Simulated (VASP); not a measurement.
Input of a VASP 6.6.1 run:

INCAR

```
SYSTEM = GaSb
  PREC = Accurate
  ENCUT = 400
  EDIFF = 1E-6
  ISMEAR = 0
  SIGMA = 0.05
  LREAL = .False.
  LASPH = .True.
  NELM = 120
  ALGO = Normal
  ISIF = 2
  LWAVE = .False.
  LCHARG = .False.
  LDIPOL = .True.
  IDIPOL = 3
  DIPOL = 0.5 0.5 0.386
  GGA = PE
  IVDW = 12
  NBANDS = 26
  GGA_COMPAT = .False.
  NELMDL = -8
```

KPOINTS

```
regular mesh
0
Gamma
  6 6 1
  0 0 0
```

The input POSCAR:

```
GaSb
1.0
    4.3491655207      0.0000000000      0.0000000000
   -2.1745827604      3.7664878262      0.0000000000
    0.0000000000      0.0000000000     18.9102906451
Ga Sb
2 2
Direct
    0.3333333333      0.6666666667      0.2752546442
    0.2222222222      1.1111111111      0.5346449103
    0.6666666667      0.3333333333      0.2379656709
    0.5555555556      0.7777777778      0.4973559370
```

Potentials or basis: VASP PAW PBE potentials, release 64 (Ga_d, Sb).

The run is started by

```console
$ cat potpaw_PBE.64/Ga_d/POTCAR potpaw_PBE.64/Sb/POTCAR > POTCAR
$ mpirun -np 1 vasp_std > vasp.out
```

**Question.** Predict the band gap on the k mesh.

**Answer.** 0.31 eV.

**Question.** What does it give for the largest force?

**Answer.** 0.179 eV/Å.

**Question.** Estimate the dispersion energy per atom.

**Answer.** -0.180 eV.

Forces in eV/Å, atoms in the order of the input:
```
Ga   0.013  0.007  0.161
Ga   0.011  0.006 -0.006
Sb   0.011  0.007  0.019
Sb  -0.035 -0.020 -0.175
```

Caveat: the cell differs from its parent crystal (layers slid over each other); semilocal functionals underestimate gaps, and a narrow one can read as zero; spin-orbit coupling is left out, which moves the levels of the heavy elements.

The PBE+D3(BJ) single point behind this (4 atoms in its input) took 2.2 min on one MPI rank of Intel Xeon (Emerald Rapids). The host was shared, so the time is rough.
